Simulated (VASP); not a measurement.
Set up this calculation in VASP 6.6.1, as the native input.

| Quantity | Value |
| --- | --- |
| Task | single point |
| Functional | PBE |
| Potentials or basis | VASP PAW PBE potentials, release 64 (Al) |
| Cutoff | 520 eV |
| k mesh | 2 × 2 × 2 |
| Occupations | gaussian, width 0.15 eV |
| Spin | no spin polarisation |
| Dipole correction | no |
| Further INCAR settings | LREAL = Auto; ALGO = Normal; EDIFF = 1e-07; NBANDS = 68 |

The structure of Al (a cell with a defect) lies in POSCAR:

```
Al
1.0
    8.1000000000      0.0000000000      0.0000000000
    0.0000000000      8.1000000000      0.0000000000
    0.0000000000      0.0000000000      8.1000000000
Al
31
Direct
    0.4992594082     -0.0007405918      0.0000000000
    1.0007405918      0.5007405918      0.0000000000
    0.7500000000     -0.0007405918      0.2507405918
    0.0007405918     -0.0007405918      0.0000000000
    0.2500000000      0.2500000000      0.0000000000
    0.4992594082      0.5007405918      0.0000000000
    0.7500000000      0.7500000000      0.0000000000
    0.2500000000     -0.0015988733      0.2515988733
    0.4992594082      0.2500000000      0.2507405918
    0.7500000000      0.5007405918      0.2507405918
    0.4984011267     -0.0015988733      0.5000000000
    0.7500000000      0.2500000000      0.5000000000
    0.7500000000     -0.0007405918      0.7492594082
    0.2500000000      0.7500000000      0.0000000000
    0.0007405918      0.2500000000      0.2507405918
    0.2500000000      0.5015988733      0.2515988733
    0.4984011267      0.7500000000      0.2515988733
    0.0015988733     -0.0015988733      0.5000000000
    0.2500000000      0.2500000000      0.5000000000
    0.4984011267      0.5015988733      0.5000000000
    0.7500000000      0.7500000000      0.5000000000
    0.2500000000     -0.0015988733      0.7484011267
    0.4992594082      0.2500000000      0.7492594082
    0.7500000000      0.5007405918      0.7492594082
    0.0015988733      0.7500000000      0.2515988733
    0.0015988733      0.5015988733      0.5000000000
    0.2500000000      0.7500000000      0.5000000000
    0.0007405918      0.2500000000      0.7492594082
    0.2500000000      0.5015988733      0.7484011267
    0.4984011267      0.7500000000      0.7484011267
    0.0015988733      0.7500000000      0.7484011267
```

The input as run:

INCAR

```
  ALGO = Normal
  EDIFF = 1E-7
  ENCUT = 520
  GGA = PE
  ISIF = 2
  ISMEAR = 0
  LASPH = T
  LCHARG = F
  LREAL = Auto
  LWAVE = F
  NBANDS = 68
  NELM = 80
  PREC = Accurate
  SIGMA = 0.15
```

KPOINTS

```
k-points
0
Gamma
  2 2 2
```

Potentials or basis: VASP PAW PBE potentials, release 64 (Al).

The run is started by

```sh
$ cat potpaw_PBE.64/Al/POTCAR > POTCAR
$ mpirun -np 1 vasp_std > vasp.out
```

It gave:

The pressure is -0.6 GPa. The largest force is 0.016 eV/Å and the band gap on the k mesh is zero (an odd number of electrons rules out a gap without spin polarisation).

Caveat: the k points lie up to 0.39 Å⁻¹ apart, too coarse for converged energies and pressures of a metal.

Run time: 4.6 min on 1 thread of Oxide Virtual Turin-like Processor, on a shared host, peak memory 0.45 GiB.
